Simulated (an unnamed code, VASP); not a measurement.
Two plane-wave programs on Ni

```
CELL_PARAMETERS angstrom
2.49176 0.00000 0.00000
-1.24588 2.15792 0.00000
0.00000 0.00000 8.13807
ATOMIC_POSITIONS crystal
Ni 0.00000 0.00000 0.00000
Ni 0.00000 0.00000 0.50000
Ni 0.33333 0.66667 0.25000
Ni 0.66667 0.33333 0.75000
```

Alike in both runs: task relaxation of cell and atoms; functional BLYP; k mesh 14 × 14 × 4; occupations fermi-dirac, width 0.1 eV; no spin polarisation.

|  | VASP | unnamed code |
| --- | --- | --- |
| version | VASP 6.6.1 | unnamed code |
| potentials or method | VASP PAW PBE potentials, release 64 (Ni) | plane waves (420 eV) with PAW, scalar-relativistic |
| plane-wave cutoff (eV) | 600 | 420 |
| valence electrons in the cell | 40 | 72 |

The unnamed code gave:

```
relaxed volume (Å³/atom)                                                      : 11.43
relaxed length of the cell vector where the two differ most in proportion (Å) : 8.280
```

Question: What did VASP give for the same quantities?

Answer: Relaxed volume (Å³/atom): 11.43; relaxed length of the cell vector where the two differ most in proportion (Å): 8.278.

VASP's potentials were made for PBE, not for BLYP. VASP's potentials hold 40 valence electrons a cell and the unnamed code's 72, so a difference there can come from the potentials and not from the codes.

Noted on VASP's run: too few bands were computed for a metal, which touches its energy and stress.

Run times:

|  | VASP | unnamed code |
| --- | --- | --- |
| wall time | not given | 28 s |
| run on | 1 core | 2 threads |
| processor | Intel Xeon 6975P-C (Granite Rapids) | AMD EPYC 7R43 (Zen 3) |
| launch command | `mpirun -np 1 vasp_std > vasp.out` | `dft run input.yaml --threads 2 --pin off --max-ram 5120MiB --backend cpu --events-out ev --progress --plain --runs-dir out` |

Each run was timed once on a host shared with other jobs, which can slow it. The unnamed code's time covers its whole relaxation, of 8 steps. The unnamed code was a development build. These times show the scale of the cost.
